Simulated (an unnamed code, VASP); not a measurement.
**Two plane-wave programs on Sb**

POSCAR

```
Sb
1.0
    0.0000000000      3.2448122108      3.2448122108
    3.2448122108      0.0000000000      3.2448122108
    3.2448122108      3.2448122108      0.0000000000
Sb
2
Direct
    0.5000000000      0.5000000000      0.5000000000
    0.7500000000      0.7500000000      0.7500000000
```

INCAR.step1

```
SYSTEM = Sb
PREC = Accurate ; ENCUT = 600
ISMEAR = 0 ; SIGMA = 0.1
LREAL = .False. ; LASPH = .True.
NELM = 80 ; GGA = PE
ALGO = Normal ; EDIFF = 1E-4
LWAVE = .True. ; LCHARG = .False.
```

Contents of INCAR.step2:

```
SYSTEM = Sb
PREC = Accurate ; ENCUT = 600
EDIFF = 1E-6 ; ISMEAR = 0
SIGMA = 0.1 ; LREAL = .False.
LASPH = .True. ; NELM = 80
ALGO = Normal ; ISIF = 3
LWAVE = .False. ; LCHARG = .False.
METAGGA = R2SCAN ; LMIXTAU = .True.
IBRION = 2 ; NSW = 90
EDIFFG = -0.04 ; ISTART = 1
```

KPOINTS

```
regular mesh
0
Gamma
  4 4 4
  0 0 0
```

Input for the unnamed code:

```yaml
crystal:
  lattice:
    - [0.0, 3.2448122108, 3.2448122108]
    - [3.2448122108, 0.0, 3.2448122108]
    - [3.2448122108, 3.2448122108, 0.0]
  atoms:
    - { symbol: Sb, position: [0.5, 0.5, 0.5] }
    - { symbol: Sb, position: [0.75, 0.75, 0.75] }
basis:
  ecutwfc: 500
kpoints:
  mp_grid: { grid: [4, 4, 4] }
hamiltonian:
  xc: r2scan
scf:
  occupations: { method: gaussian, width: 0.1 }
  lower_state_search: "off"
output:
  forces: true
  stress: true
  eigenvalues: true
relax:
  adjacent_minimum: "off"
  f_tol: 0.04
  max_steps: 70
  cell: { stress_tol: 0.4 }
```

Alike in both runs: task relaxation of cell and atoms; functional r2SCAN; k mesh 4 × 4 × 4; occupations gaussian, width 0.1 eV; no spin polarisation.

|  | VASP | unnamed code |
| --- | --- | --- |
| version | VASP 6.6.1 | unnamed code |
| potentials or method | VASP PAW PBE potentials, release 64 (Sb), cutoff 600 eV | scalar-relativistic, plane waves, PAW |
| valence electrons in the cell | 10 | 30 |

|  | VASP | unnamed code | unnamed code less VASP |
| --- | --- | --- | --- |
| gap on the k mesh at the Fermi level, each at its own relaxed structure (eV) | none | none | - |
| relaxed volume (Å³/atom) | 40.98 | 40.48 | -0.504 |
| relaxed cell length with the largest relative difference (Å) | 4.876 | 4.856 | -0.0201 |

VASP's potentials were made for PBE, not for r2SCAN. A gap of «none» marks a metal or a gap that the smearing closes. VASP's potentials hold 10 valence electrons a cell and the unnamed code's 30, so a difference there can come from the potentials and not from the codes.

The k mesh is coarse, so the values compare programs but aren't converged. Spin-orbit coupling is off throughout. Noted on VASP's run: the volume moved by over 15 %.
